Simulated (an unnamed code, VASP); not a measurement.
## One calculation of Ti2H, two programs

```
Ti H
1.0
     2.73093    0.00000    0.00000
     0.00000    2.73618    0.00000
     0.00000    0.00000    5.40159
Ti H
2 1
Direct
  0.50000 0.50000 0.25173
  0.50000 0.50000 0.74827
  0.00000 0.50000 0.50000
```

Alike in both runs: task single point; functional PBE; k mesh 6 × 6 × 4; occupations gaussian, width 0.1 eV; collinear spin.

|  | VASP | unnamed code |
| --- | --- | --- |
| version | VASP 6.6.1 | unnamed code |
| potentials or method | VASP PAW PBE potentials, release 64 (Ti_sv, H), cutoff 500 eV | scalar-relativistic, plane waves, PAW |
| valence electrons in the cell | 25 | 25 |

The unnamed code gave:

```
gap on the k mesh at the Fermi level (eV)                     : none
pressure (GPa)                                                : 0.5
traceless stress, the component that is largest in VASP (GPa) : -1.63
rms of the force components (eV/Å)                            : 0.011
net moment per atom (μB)                                      : 0.25
size of the moment on the site where the two differ most (μB) : 0.19
```

Question: Which values does VASP return?

Answer: gap on the k mesh at the Fermi level (eV): none; pressure (GPa): 0.3; traceless stress, the component that is largest in VASP (GPa): -1.68; rms of the force components (eV/Å): 0.015; net moment per atom (μB): 0.25; size of the moment on the site where the two differ most (μB): 0.29.

Site moments also hang on the region over which each program counts them. Atom by atom the forces differ by 0.004 eV/Å (rms over components). A gap of «none» marks a metal or a gap that the smearing closes. The functional is the same, so the differences come from potentials, cutoffs and numerics.

The k mesh is coarse, so the values compare programs but aren't converged.

How long it took:

|  | VASP | unnamed code |
| --- | --- | --- |
| wall time | not given | 15 s |
| run on | 1 core | 1 thread |
| processor | Intel Xeon Platinum 8124M (Skylake/Cascade Lake) | AMD EPYC (Zen 3) |
| launch command | `mpirun -np 1 vasp_std > vasp.out` | `dft run input.yaml --threads 1 --pin off --max-ram 2560MiB --backend cpu --events-out ev --progress --plain --runs-dir out` |

Each time is that of a single run on a shared host, so it is rough. A run may also have computed things that aren't shown. The unnamed code was a development build. These times show the scale of the cost.
